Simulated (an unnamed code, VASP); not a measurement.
One calculation of C, two programs

INCAR

```
PREC = Accurate ; ENCUT = 520
EDIFF = 1E-7 ; ISMEAR = 0
SIGMA = 0.05 ; LREAL = F
LASPH = T ; NELM = 80
ALGO = Normal ; ISIF = 2
LWAVE = F ; LCHARG = F
GGA = PS ; IVDW = 12
NBANDS = 11
```

Contents of KPOINTS:

```
Automatic mesh
0
Gamma
  15 15 15
```

File POSCAR:

```
C
1.0
    1.2290461105      0.7095901028      3.2829684898
   -1.2290461105      0.7095901028      3.2829684898
    0.0000000000     -1.4191802055      3.2829684898
C
2
Direct
    0.1663329697      0.1663329697      0.1381476836
    0.8336670303      0.8336670303      0.8618523164
```

Input for the unnamed code:

```yaml
crystal:
  lattice:
    - [1.2290461105, 0.7095901028, 3.2829684898]
    - [-1.2290461105, 0.7095901028, 3.2829684898]
    - [0.0, -1.4191802055, 3.2829684898]
  atoms:
    - { symbol: C, position: [0.1663329697, 0.1663329697, 0.1381476836] }
    - { symbol: C, position: [0.8336670303, 0.8336670303, 0.8618523164] }
basis:
  ecutwfc: 520.0
kpoints:
  mp_grid: { grid: [15, 15, 15] }
hamiltonian:
  xc: pbesol
  pseudopotentials: { kind: paw, paw: { folder: soft_1 } }
  dispersion: d3bj
scf:
  occupations: { method: gaussian, width: 0.05 }
output:
  forces: true
  stress: true
  eigenvalues: true
```

Change from the starting cell: mode 4 frozen in at -0.095 Å and mode 6 at +0.040 Å (largest displacements).

Alike in both runs: task single point; functional PBEsol; dispersion D3(BJ); k mesh 15 × 15 × 15; occupations gaussian, width 0.05 eV; no spin polarisation.

|  | VASP | unnamed code |
| --- | --- | --- |
| version | VASP 6.6.1 | unnamed code |
| potentials or method | VASP PAW PBE potentials, release 64 (C) | scalar-relativistic, plane waves, PAW |
| plane-wave cutoff (eV) | 520 | 520 |
| valence electrons in the cell | 8 | 8 |

```tsv
	VASP	unnamed code	unnamed code less VASP
gap on the k mesh at the Fermi level (eV)	0.16	0.16	-0.001
least direct gap on the mesh (eV)	0.21	0.21	0.000
pressure (GPa)	0.8	0.1	-0.71
traceless stress, the component that is largest in VASP (GPa)	11.16	10.55	-0.602
rms of the force components (eV/Å)	2.749	2.749	+0.0001
```

VASP's potentials were made for PBE, not for PBEsol, and the unnamed code warns of the same on its side. Atom by atom the forces differ by 0.013 eV/Å (rms over components).

How long it took:

- unnamed code: 8.1 s of wall time on 1 thread of an AMD EPYC 7R43 (Zen 3), started by `dft run input.yaml --threads 1 --pin off --max-ram 2048MiB --backend cpu --events-out ev --progress --plain --runs-dir out`.

Each time is that of a single run on a shared host, so it is rough. A run may also have computed things that aren't shown. The unnamed code was a development build. These times show the scale of the cost.
